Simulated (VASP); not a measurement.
MnSbSe2S:

```
S Sb Se Mn
1.0
     0.00000    3.82808    0.00000
     6.31658   -1.91404    0.00000
     0.21244    0.00000   -9.58231
S Sb Se Mn
2 2 4 2
Direct
  0.36336 0.72672 0.92290
  0.63664 0.27328 0.07710
  0.29385 0.58770 0.31524
  0.70615 0.41230 0.68476
  0.07442 0.14884 0.74199
  0.92558 0.85116 0.25801
  0.36110 0.72220 0.55477
  0.63890 0.27780 0.44523
  0.00000 0.00000 0.50000
  0.00000 0.00000 0.00000
```

Base run:

* Program: VASP 6.6.1
* Functional: r2SCAN
* Potentials or basis: VASP PAW PBE potentials, release 64 (S, Sb, Se, Mn_pv)
* Cutoff: 520 eV
* k mesh: 5 × 5 × 2
* Occupations: fermi-dirac, width 0.1 eV
* Spin: no spin polarisation

Its results: band gap on the k mesh zero (bands 36 and 37 overlap by 0.12 eV); pressure -2.8 GPa; largest force 2.912 eV/Å.

The run is repeated on the same cell with these changes: functional from r2SCAN to PBEsol. What comes out?

Band gap on the k mesh zero (bands 36 and 37 overlap by 0.14 eV); pressure -4.9 GPa; largest force 3.048 eV/Å.

Caveats: the PAW data sets were made with another functional, which shifts forces and pressure a little; spin-orbit coupling is left out, which moves the levels of the heavy elements; the run has no spin polarisation; semilocal functionals often make such compounds metallic where correlation or magnetic order opens a gap, which also shifts bond lengths; the cell stands under tension (at least some runs).

Wall time of the runs with 10 atoms in the input: PBEsol single point, 2.6 min; r2SCAN single point, 16 min. They ran on one MPI rank of Intel Xeon 6975P-C (Granite Rapids). Launch command: `mpirun -np 1 vasp_std > vasp.out`. This isn't a like-for-like benchmark. The hosts were shared, so the times are rough.
